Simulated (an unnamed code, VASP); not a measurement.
## CsLi2: VASP beside the unnamed code

```
Cs Li
1.0
     8.62818    0.00000    0.00000
     0.00000    8.62818    0.00000
     0.00000    0.00000    8.62818
Cs Li
2 4
Cartesian
  0.0000 0.0000 0.0000
  4.3141 4.3141 4.3141
  2.1570 2.1570 2.1570
  2.1570 6.4711 6.4711
  6.4711 6.4711 2.1570
  6.4711 2.1570 6.4711
```

Alike in both runs: task relaxation of cell and atoms; functional PBE; k mesh 6 × 6 × 6; occupations gaussian, width 0.1 eV; no spin polarisation.

```csv
,VASP,unnamed code
version,VASP 6.6.1,unnamed code
potentials or method,"VASP PAW PBE potentials, release 64 (Cs_sv, Li_sv)","scalar-relativistic, plane waves, PAW"
plane-wave cutoff (eV),600,420
valence electrons in the cell,30,30
```

```tsv
	VASP	unnamed code	unnamed code less VASP
gap on the k mesh at the Fermi level, each at its own relaxed structure (eV)	none	none	-
relaxed volume (Å³/atom)	106.36	107.05	+0.696
relaxed length of the cell vector where the two differ most in proportion (Å)	8.609	8.628	+0.0187
```

A gap of «none» marks a metal or a gap that the smearing closes.

Spin-orbit coupling is off throughout. Noted on VASP's run: the cutoff is under 1.25 times that of the potentials, so the pressure is a little rough.

How long it took:

|  | VASP | unnamed code |
| --- | --- | --- |
| wall time | not given | 94 s |
| run on | 1 core | 1 thread |
| processor | AMD EPYC 9R45 (Zen 5) | Arm Neoverse N1 |
| launch command | `mpirun -np 1 vasp_std > vasp.out` | `dft run input.yaml --threads 1 --pin off --max-ram 2560MiB --backend cpu --events-out ev --progress --plain --runs-dir out` |

Each run was timed once on a shared host, so it is rough. The unnamed code's time covers its whole relaxation, of 2 steps. The unnamed code was a development build.
